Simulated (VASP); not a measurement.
A run of VASP 6.6.1:

Contents of INCAR:

```
SYSTEM = Na2SrO2
PREC     = Accurate       ! precision mode
ENCUT    = 520            ! plane-wave cutoff, eV
EDIFF    = 1E-6           ! SCF threshold, eV
ISMEAR   = 0              ! smearing method
SIGMA    = 0.1            ! smearing width, eV
LREAL    = .FALSE.        ! projectors in reciprocal space
LASPH    = .TRUE.         ! aspherical terms in the spheres
NELM     = 80             ! most SCF steps
ALGO     = Normal         ! electronic algorithm
ISIF     = 2              ! what is computed and relaxed
LWAVE    = .FALSE.        ! write WAVECAR
LCHARG   = .TRUE.         ! write CHGCAR
GGA      = PE             ! functional
LELF     = .TRUE.         ! ELF
LVHAR    = .TRUE.       
NBANDS   = 47             ! bands
```

KPOINTS

```
Automatic mesh
0
G
  4 2 2
  0 0 0
```

The input POSCAR:

```
Na2SrO2
1.0
   -1.8956039181      3.2801645808      0.0038846168
   -0.0010350162      0.0067714240      6.2674031295
    5.6844871623      3.2787902954      0.0027056738
Na Sr O
4 2 4
Direct
    1.0001247827      0.6300037115      0.3335014068
    0.5002180300      0.6299296828      0.8333058414
    0.4998862892      0.3700633022      0.1666803289
    0.9997630818      0.3700488951      0.6665711037
    0.9999057450      1.0000040998     -0.0000317797
    0.5002026082      0.9999697371      0.4999822050
    0.9999708646      0.2313667902      0.3332673523
    0.4999494025      0.2314469213      0.8332950598
    0.5000051866      0.7686008555      0.1666572813
    0.9999740092      0.7685660045      0.6667712004
```

Potentials or basis: VASP PAW PBE potentials, release 64 (Na_pv, Sr_sv, O).

Command:

```sh
$ cat potpaw_PBE.64/Na_pv/POTCAR potpaw_PBE.64/Sr_sv/POTCAR potpaw_PBE.64/O/POTCAR > POTCAR
$ mpirun -np 1 vasp_std > vasp.out
```

Hardware: 1 thread of Intel(R) Xeon(R) Platinum 8375C CPU @ 2.90GHz (Ice Lake), on a shared host.

Question: Estimate the wall time of this run.

Answer: Run time: 93 s on 1 thread of Intel(R) Xeon(R) Platinum 8375C CPU @ 2.90GHz (Ice Lake), on a shared host, peak memory 0.28 GiB. Counts: scf iterations 15, k points 12.
